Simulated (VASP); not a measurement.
# Si15GeC15 (a cell with a defect) in VASP: a series of runs

Runs on Si15GeC15 (a cell with a defect). Level: PBE. Tasks: single point.

Everything below comes from runs of VASP 6.6.1. Logs are shortened: lines on timing, memory, paths and dates and some standing lists are left out, and cuts for length are marked.

## 1. The cell of the first run

The cell holds a defect, 31 atoms: a = 7.586 Å, b = 7.586 Å, c = 7.586 Å, α = 109.47°, β = 109.47°, γ = 109.47°.

## 2. Single point, PBE

INCAR

```
PREC = Accurate ; ENCUT = 520
EDIFF = 1E-6 ; ISMEAR = -1
SIGMA = 0.01 ; LREAL = Auto
LASPH = T ; NELM = 120
ALGO = Normal ; ISIF = 2
LWAVE = F ; LCHARG = T
GGA = PE ; LELF = T
LVHAR = T ; NBANDS = 88
GGA_COMPAT = F
```

KPOINTS

```
Automatic mesh
0
Gamma
  1 1 1
  0.25 0.25 0.25
```

POSCAR

```
Si15GeC15
1.0
   -4.3797050000      4.3797050000     -4.3797050000
    4.3797050000      4.3797050000      4.3797050000
    4.3797050000     -4.3797050000     -4.3797050000
Si Ge C
15 1 15
Direct
   -0.0315798667     -0.0013576257      0.7464419407
    0.0011706268      0.2500251729      0.4978971186
   -0.0032050104      0.4951485317      0.2485508727
    0.0246308827      0.7670597677      0.0254500018
    0.2472215594     -0.0003577867      0.5109516509
    0.2477630343      0.4951685102     -0.0023949102
    0.2454690441      0.7493939660      0.7514390809
    0.5101630133     -0.0003581291      0.2480066580
    0.4971057411      0.2499988013      0.0019454507
    0.5024111213      0.5052330009      0.7548960489
    0.4909488196      0.7399025733      0.4917605181
    0.7456595821     -0.0014437045     -0.0308557312
    0.7511733096      0.2597299361      0.7519670845
    0.7541477109      0.5052375674      0.5032341219
    0.7506447352      0.7493980759      0.2462882774
    0.2428242313      0.2134873239      0.2436116131
   -0.0048691636      0.2544671388      0.7452491663
    0.0004031093      0.5001761534      0.5004998054
    0.0024790482      0.7485245011      0.2584626133
    0.2372047889     -0.0008666109      0.7619909332
    0.2549323527      0.2516533648      0.5188449907
    0.2386608230      0.4864315062      0.2394646443
    0.2576379003      0.7485226745      0.0032873219
    0.4995678933      0.0005601975      0.5003580150
    0.5180417403      0.2516570180      0.2557177938
    0.4997167617      0.5001850581      0.0011902628
    0.4882936179      0.7444497974      0.7414096383
    0.7611961308     -0.0008567929      0.2380091810
    0.7444329013      0.2543946453     -0.0040998195
    0.7602750642      0.5217206410      0.7610772872
    0.7406399518      0.7444846171      0.4891250666
```

Potentials or basis: VASP PAW PBE potentials, release 64 (Si, Ge_d, C).

On the command line:

```console
> cat potpaw_PBE.64/Si/POTCAR potpaw_PBE.64/Ge_d/POTCAR potpaw_PBE.64/C/POTCAR > POTCAR
> mpirun -np 1 vasp_std > vasp.out
```

OUTCAR:

```text
PREC = Accurate
   ENCUT = 520
   EDIFF = 1E-6
   ISMEAR = -1
   LREAL = Auto
   LASPH = T
   NELM = 120
   ISIF = 2
   GGA = PE

 ion  position               nearest neighbor table
   1  0.968  0.999  0.746-  31 1.88  17 1.89  20 2.00  12 2.76  11 2.96  13 2.97  14 3.07   6 3.08
                             2 3.11  15 3.11
   2  0.001  0.250  0.498-  21 1.87  17 1.88  18 1.89  28 1.90   8 3.04   3 3.06   5 3.08   7 3.09
                             6 3.10  15 3.10  10 3.10   1 3.11  14 3.11  13 3.12
   3  0.997  0.495  0.249-  22 1.88  19 1.88  29 1.89  18 1.89  11 3.06   2 3.06   4 3.07  13 3.08
                            14 3.08  12 3.08   9 3.10  15 3.10   6 3.11   7 3.11   5 3.13
   4  0.025  0.767  0.025-  23 1.88  19 1.88  30 1.96  16 2.77   5 3.01   8 3.01  15 3.07   7 3.07
                             3 3.07   6 3.07  13 3.15
   5  0.247  1.000  0.511-  21 1.87  19 1.89  20 1.93  24 1.94  16 2.99   4 3.01   7 3.04   9 3.04
                             2 3.08  15 3.08  11 3.12  13 3.12   3 3.13  10 3.13
   6  0.248  0.495  0.998-  22 1.88  23 1.88  17 1.89  26 1.89  11 3.06   9 3.06   4 3.07  13 3.08
                            10 3.08   1 3.08   2 3.10   7 3.10   3 3.11  15 3.11   8 3.13
   7  0.245  0.749  0.751-  27 1.88  23 1.88  18 1.88  20 1.89   5 3.04  14 3.04   4 3.07   8 3.08
                             2 3.09   6 3.10   9 3.10  10 3.10  12 3.11   3 3.11  11 3.13
   8  0.510  1.000  0.248-  25 1.87  23 1.89  28 1.93  24 1.94  16 2.99   4 3.01  15 3.04   2 3.04
                             9 3.08   7 3.08  11 3.12  13 3.12   6 3.13  14 3.13
   9  0.497  0.250  0.002-  25 1.87  29 1.88  26 1.89  20 1.90   5 3.04   6 3.06   8 3.08  15 3.09
                             3 3.10   7 3.10  14 3.11  12 3.11  10 3.11  13 3.12
  10  0.502  0.505  0.755-  21 1.87  27 1.89  26 1.89  30 1.90  15 3.04  13 3.06  12 3.06   6 3.08
                            11 3.09   7 3.10   2 3.10   9 3.11  14 3.12   5 3.13
  11  0.491  0.740  0.492-  27 1.89  31 1.89  22 1.92  24 1.93  12 2.96   1 2.96   3 3.06   6 3.06
                            10 3.09  14 3.09   5 3.12   8 3.12   7 3.13  15 3.13
  12  0.746  0.999  0.969-  27 1.88  29 1.89  28 2.00   1 2.76  11 2.96  13 2.97  10 3.06   3 3.08
                             9 3.11   7 3.11
  13  0.751  0.260  0.752-  17 1.88  29 1.88  24 1.93  30 1.94   1 2.97  12 2.97  14 3.06  10 3.06
                             3 3.08   6 3.08   9 3.12   2 3.12   5 3.12   8 3.12   4 3.15
  14  0.754  0.505  0.503-  25 1.87  31 1.89  18 1.89  30 1.90   7 3.04  13 3.06   1 3.07   3 3.08
                            11 3.09  15 3.10   9 3.11   2 3.11  10 3.12   8 3.13
  15  0.751  0.749  0.246-  31 1.88  19 1.88  26 1.88  28 1.89   8 3.04  10 3.04   4 3.07   5 3.08
                             9 3.09   3 3.10   2 3.10  14 3.10   1 3.11   6 3.11  11 3.13
  16  0.243  0.213  0.244-  25 1.98  21 1.98  22 2.09   4 2.77   8 2.99   5 2.99
  17  0.995  0.254  0.745-  13 1.88   2 1.88   1 1.89   6 1.89
  18  0.000  0.500  0.500-   7 1.88  14 1.89   3 1.89   2 1.89
  19  0.002  0.749  0.258-   4 1.88   3 1.88  15 1.88   5 1.89
  20  0.237  0.999  0.762-   7 1.89   9 1.90   5 1.93   1 2.00
  21  0.255  0.252  0.519-  10 1.87   5 1.87   2 1.87  16 1.98
  22  0.239  0.486  0.239-   3 1.88   6 1.88  11 1.92  16 2.09
  23  0.258  0.749  0.003-   4 1.88   6 1.88   7 1.88   8 1.89
  24  0.500  0.001  0.500-  13 1.93  11 1.93   5 1.94   8 1.94
  25  0.518  0.252  0.256-  14 1.87   8 1.87   9 1.87  16 1.98
  26  0.500  0.500  0.001-  15 1.88  10 1.89   6 1.89   9 1.89
  27  0.488  0.744  0.741-  12 1.88   7 1.88  10 1.89  11 1.89
  28  0.761  0.999  0.238-  15 1.89   2 1.90   8 1.93  12 2.00
  29  0.744  0.254  0.996-   9 1.88  13 1.88  12 1.89   3 1.89
  30  0.760  0.522  0.761-  14 1.90  10 1.90  13 1.94   4 1.96
  31  0.741  0.744  0.489-   1 1.88  15 1.88  14 1.89  11 1.89

  LATTYP: Found a body centered cubic cell.
 ALAT       =     8.7594100000

  Lattice vectors:

 A1 = (  -4.3797050000,   4.3797050000,  -4.3797050000)
 A2 = (   4.3797050000,   4.3797050000,   4.3797050000)
 A3 = (   4.3797050000,  -4.3797050000,  -4.3797050000)

Analysis of symmetry for initial positions (statically):
=====================================================================
 Subroutine PRICEL returns:
 Original cell was already a primitive cell.

 Routine SETGRP: Setting up the symmetry group for a
 body centered cubic supercell.

 Subroutine GETGRP returns: Found  1 space group operations
 (whereof  1 operations were pure point group operations)
 out of a pool of 48 trial point group operations.

The static configuration has the point symmetry C_1 .

Analysis of symmetry for dynamics (positions and initial velocities):
=====================================================================
 Subroutine PRICEL returns:
 Original cell was already a primitive cell.

 Routine SETGRP: Setting up the symmetry group for a
 body centered cubic supercell.

 Subroutine GETGRP returns: Found  1 space group operations
 (whereof  1 operations were pure point group operations)
 out of a pool of 48 trial point group operations.

The dynamic configuration has the point symmetry C_1 .

 Subroutine INISYM returns: Found  1 space group operations
 (whereof  1 operations are pure point group operations),
[... 95 lines left out ...]
     0.114162940  0.114162940  0.000000000     0.000000000  1.000000000  0.000000000
     0.114162940  0.000000000 -0.114162940     0.000000000  0.000000000  1.000000000

  Length of vectors
     0.161450778  0.161450778  0.161450778

  Shift w.r.t. Gamma in fractional coordinates (k-lattice)
     0.250000000  0.250000000  0.250000000

 Subroutine IBZKPT returns following result:
 ===========================================

 Found      1 irreducible k-points:

 Following reciprocal coordinates:
            Coordinates               Weight
  0.250000  0.250000  0.250000      2.000000
   k-points           NKPTS =      1   k-points in BZ     NKDIM =      1   number of bands    NBANDS=     88
   number of dos      NEDOS =    301   number of ions     NIONS =     31
   total plane-waves  NPLWV = 175616
   dimension x,y,z NGX =    56 NGY =   56 NGZ =   56
   dimension x,y,z NGXF=   112 NGYF=  112 NGZF=  112
   ions per type =              15   1  15
   NGX,Y,Z   is equivalent  to a cutoff of  12.27, 12.27, 12.27 a.u.
   NGXF,Y,Z  is equivalent  to a cutoff of  24.55, 24.55, 24.55 a.u.
 SYSTEM =  unknown system
   PREC   = accura    normal or accurate (medium, high low for compatibility)
   ISTART =      0    job   : 0-new  1-cont  2-samecut
   ICHARG =      2    charge: 1-file 2-atom 10-const
   ISPIN  =      1    spin polarized calculation?
   LNONCOLLINEAR =      F non collinear calculations
   LSORBIT =      F    spin-orbit coupling
   LASPH  =      T    aspherical Exc in radial PAW
   ENCUT  =  520.0 eV  38.22 Ry    6.18 a.u.  14.10 14.10 14.10*2*pi/ulx,y,z
   NELM   =    120;   NELMIN=  2; NELMDL= -5     # of ELM steps
   EDIFF  = 0.1E-05   stopping-criterion for ELM
   LREAL  =      T    real-space projection
   EDIFFG = 0.1E-04   stopping-criterion for IOM
   NSW    =      0    number of steps for IOM
   IBRION =     -1    ionic relax: 0-MD 1-quasi-New 2-CG
   NFREE  =      0    steps in history (QN), initial steepest desc. (CG)
   ISIF   =      2    stress and relaxation
   ISYM   =      2    0-nonsym 1-usesym 2-fastsym
   POTIM  = 0.5000    time-step for ionic-motion
   TEBEG  =    0.0;   TEEND  =   0.0 temperature during run
   PSTRESS=    0.0 pullay stress
   NELECT =     134.0000    total number of electrons
   NUPDOWN=      -1.0000    fix difference up-down
   EMIN   =  10.00;   EMAX   =-10.00  energy-range for DOS
   EFERMI =   0.00;   METHOD = LEGACY
   ISMEAR =    -1;   SIGMA  =   0.01  broadening in eV -4-tet -1-fermi 0-gaus
   EFERMI_NEDOS =   21; number of points for ismear=-14 and -15
   IALGO  =     38    algorithm
   IMIX   =      4    mixing-type and parameters
     AMIX     =   0.40;   BMIX     =  1.00
     AMIX_MAG =   1.60;   BMIX_MAG =  1.00
  volume/ion in A,a.u.               =      10.84        73.15
  Fermi-wavevector in a.u.,A,eV,Ry     =   1.204976  2.277074 19.755198  1.451966
  Thomas-Fermi vector in A             =   2.340685
   LORBIT       =      0    0 simple, 1 ext, 2 COOP (PROOUT), +10 PAW based schemes
   GGA     = PE    functional components
   LHFCALC =     F    Hartree Fock is set to
   AEXX    =    0.0000 exact exchange contribution
   IVDW    =     0    specifies the selected vdW correction
   LEPSILON=     F    determine dielectric tensor
   LRPA    =     F    only Hartree local field effects (RPA)
 non-spin polarized calculation
  energy-cutoff  :      520.00
  volume of cell :      336.04
 maximum number of plane-waves:      9024
 NGX is ok and might be reduce to    56
   NGX = 29   NGY = 29   NGZ = 29

 number of electron     133.9999998 magnetization

 Free energy of the ion-electron system (eV)
  ---------------------------------------------------
  ext. energy  EPLUGINS =         0.00000000
  ---------------------------------------------------
  free energy    TOTEN  =      -224.17283530 eV

  energy without entropy =     -224.17283530  energy(sigma->0) =     -224.17283530

 E-fermi :   9.2816     XC(G=0): -11.2576

 val. band max:        9.0130498183   @ k =   0.2500   0.2500   0.2500
 cond. band min:      10.1875723193   @ k =   0.2500   0.2500   0.2500
 fundamental gap:      1.1745225010
 Fermi energy:         9.2816476308

 k-point     1 :       0.2500    0.2500    0.2500
  band No.  band energies     occupation
      1     -15.8126      2.00000
      2     -15.7628      2.00000
      3     -15.7616      2.00000
      4     -15.7346      2.00000
      5     -15.7018      2.00000
      6      -6.3564      2.00000
[... 71 lines left out ...]
     78      11.9640      0.00000
     79      11.9930      0.00000
 [bands above 79 left out]

------------------------ aborting loop because EDIFF is reached ----------------------------------------

  FORCE on cell =-STRESS in cart. coord.  units (eV):
  Direction    XX          YY          ZZ          XY          YZ          ZX
  --------------------------------------------------------------------------------------
  -------------------------------------------------------------------------------------
  Total       -4.2421698     -4.2328236     14.1271147     -0.3596198      0.1249495      0.1204336
  in kB      -20.2257231    -20.1811625     67.3549449     -1.7145872      0.5957315      0.5742007
  external PRESSURE =       8.9826864 kB  Pullay stress =       0.0000000 kB

 VOLUME and BASIS-vectors are now :
 -----------------------------------------------------------------------------
  energy-cutoff  :      520.00
  volume of cell :      336.04
      direct lattice vectors                 reciprocal lattice vectors
    -4.379705000  4.379705000 -4.379705000     0.000000000  0.114162940 -0.114162940
     4.379705000  4.379705000  4.379705000     0.114162940  0.114162940  0.000000000
     4.379705000 -4.379705000 -4.379705000     0.114162940  0.000000000 -0.114162940

 POSITION                                       TOTAL-FORCE (eV/Angst)
 -----------------------------------------------------------------------------------
      3.40156      5.34596     -3.13683        -0.009560      0.009770      0.005759
      3.27055     -1.08048     -1.09073         0.004143     -0.003258     -0.007295
     -1.10848      5.44569     -3.28564        -0.005818      0.008588      0.004339
      3.36308      3.35591      3.14016         0.010727      0.011244     -0.012220
      5.53320      3.22308      1.05756        -0.002693      0.002617      0.000085
      5.45278     -1.11539     -3.28565         0.004025     -0.003148      0.002109
[... 23 lines left out ...]
      2.28850      2.28147     -4.37809        -0.000141     -0.001339      0.006581
      2.15906      4.36218     -2.12538        -0.002788     -0.006382      0.002445
 -----------------------------------------------------------------------------------
    total drift:                                0.018750      0.003013      0.017051

  FREE ENERGIE OF THE ION-ELECTRON SYSTEM (eV)
  ---------------------------------------------------
  free  energy   TOTEN  =      -224.1728353015 eV

  energy  without entropy=     -224.1728353015  energy(sigma->0) =     -224.17283530
```

Wall time 1.7 min (1 thread of Intel Xeon 8481C, shared host); peak memory 0.41 GiB.

Results:

```
Free energy            : -224.1728 eV
Pressure               : 0.9 GPa
Largest force          : 0.020 eV/Å
Band gap on the k mesh : 1.17 eV
```

Forces on the atoms (eV/Å):
```
Si  -0.010  0.010  0.006
Si   0.004 -0.003 -0.007
Si  -0.006  0.009  0.004
Si   0.011  0.011 -0.012
Si  -0.003  0.003  0.000
Si   0.004 -0.003  0.002
Si  -0.004  0.000 -0.009
Si   0.002 -0.003  0.002
Si   0.002  0.005 -0.007
Si  -0.003 -0.003  0.002
Si  -0.006  0.001 -0.001
Si   0.017 -0.008  0.005
Si   0.002  0.003 -0.008
Si  -0.003 -0.003  0.011
Si   0.000 -0.005 -0.005
Ge  -0.004 -0.005 -0.018
C    0.005 -0.003  0.004
C    0.006 -0.001 -0.007
C    0.000 -0.004  0.000
C    0.000 -0.002 -0.007
C    0.000  0.000  0.013
C    0.000  0.003  0.016
C   -0.007  0.006  0.000
C    0.005 -0.005  0.006
C   -0.005  0.005  0.011
C    0.007 -0.005 -0.005
C   -0.004 -0.002  0.001
C   -0.008 -0.001 -0.007
C    0.000  0.009  0.003
C    0.000 -0.001  0.007
C   -0.003 -0.006  0.002
```

Levels at points of the mesh, in eV from the valence-band top:
| k point | band 65 | band 66 | band 67 | band 68 | band 69 | band 70 |
| --- | --- | --- | --- | --- | --- | --- |
| (0.25, 0.25, 0.25) | -1.76 | -1.69 | 0.00 | 1.17 | 1.37 | 2.15 |

Caveat: the k points lie up to 1.01 Å⁻¹ apart, too coarse for converged energies, forces and pressures.

## 3. Single point, PBE

INCAR

```
SYSTEM = Si15GeC15
  PREC = Accurate
  ENCUT = 520
  EDIFF = 1E-6
  ISMEAR = -1
  SIGMA = 0.01
  LREAL = Auto
  LASPH = .True.
  NELM = 120
  ALGO = Normal
  ISIF = 2
  LWAVE = .False.
  LCHARG = .True.
  GGA = PE
  LELF = .True.
  LVHAR = .True.
  NBANDS = 88
  NELECT = 132.0
  GGA_COMPAT = .False.
```

KPOINTS is that of step 2.

POSCAR

```
Si15GeC15
1.0
   -4.3797050000      4.3797050000     -4.3797050000
    4.3797050000      4.3797050000      4.3797050000
    4.3797050000     -4.3797050000     -4.3797050000
Si Ge C
15 1 15
Direct
    0.0041387491      0.0037826749      0.7416518921
   -0.0115609385      0.2356022837      0.4837060944
    0.0008219732      0.4932167806      0.2510075450
   -0.0056241231      0.7427193156      0.0076453779
    0.2359695459     -0.0119551431      0.4836978746
    0.2484887681      0.5069592587     -0.0048575189
    0.2511891783      0.7532723094      0.7512305053
    0.4935902076      0.0004521994      0.2509940738
    0.5073285758      0.2481234467     -0.0048469018
    0.5066908616      0.5063114981      0.7552564613
    0.5057328062      0.7622378676      0.5080585336
    0.7429926216     -0.0060090805      0.0076371582
    0.7536719939      0.2508156371      0.7512370125
    0.7625998783      0.5053697681      0.5080835353
    0.7440179190      0.7436480311      0.2516327013
    0.2794386837      0.2790368301      0.2487347892
    0.0030998663      0.2522692738      0.7475908766
    0.0080304495      0.4974144377      0.5036436244
   -0.0129208474      0.7328831508      0.2490328687
    0.2526296862      0.0026996110      0.7475850542
    0.1656783961      0.1653550867      0.3895481545
    0.2560342534      0.5219888097      0.2497274360
    0.2432220892      0.7595634866     -0.0002107448
    0.4977952853      0.0076545110      0.5036213626
    0.5224066461      0.2556626531      0.2497453596
    0.4958359068      0.4954717270     -0.0044448199
    0.5020162317      0.7507182561      0.7522080825
    0.7332508696     -0.0132966718      0.2490309279
    0.7599417084      0.2428516304     -0.0002045800
    0.7511058393      0.5016382382      0.7522252069
    0.7519062357      0.7515549563      0.5079975706
```

Potentials or basis: VASP PAW PBE potentials, release 64 (Si, Ge_d, C).

On the command line:

```console
> cat potpaw_PBE.64/Si/POTCAR potpaw_PBE.64/Ge_d/POTCAR potpaw_PBE.64/C/POTCAR > POTCAR
> mpirun -np 1 vasp_std > vasp.out
```

Wall time 67 s (1 thread of Intel Xeon 8481C, shared host); peak memory 0.41 GiB.

Results (log left out):

```
Free energy   : -240.5505 eV
Largest force : 4.295 eV/Å
```

Forces on the atoms (eV/Å):
```
Si  -0.001  0.040 -0.003
Si   0.170  0.038  0.086
Si  -0.013  0.092  0.152
Si  -0.656 -0.200  0.227
Si  -0.081  0.041 -0.165
Si  -0.067 -0.047  0.001
Si  -0.018 -0.043  0.122
Si  -0.154  0.091  0.011
Si  -0.003 -0.046  0.069
Si  -0.291 -0.160  0.291
Si  -0.173 -0.058  0.007
Si  -0.229 -0.197  0.653
Si  -0.121 -0.042  0.018
Si  -0.007 -0.054  0.173
Si  -0.063  0.109  0.062
Ge  -0.092 -0.487  0.095
C    0.000  0.003  0.053
C    0.121 -0.017  0.271
C   -0.002  0.357  0.222
C   -0.047  0.006  0.001
C    2.983  0.750 -2.998
C   -0.161 -0.171  0.048
C   -0.103  0.019 -0.011
C   -0.271 -0.016 -0.119
C   -0.046 -0.170  0.167
C   -0.053  0.050  0.049
C   -0.165 -0.150  0.191
C   -0.219  0.355  0.002
C    0.009  0.020  0.102
C   -0.187 -0.149  0.163
C   -0.060  0.035  0.060
```

Levels at points of the mesh, in eV from the Fermi level:
```
           k point  band 63  band 64  band 65  band 66  band 67  band 68  band 69  band 70
(0.25, 0.25, 0.25)    -0.87    -0.82    -0.77    -0.35     1.55     2.19     2.45     2.71
```

Caveat: the k points lie up to 1.01 Å⁻¹ apart, too coarse for converged energies, forces and pressures; the cell carries a net charge on a neutralising background, which shifts energy and pressure; the cell is charged against a uniform background, so pressure and absolute levels hang on convention.
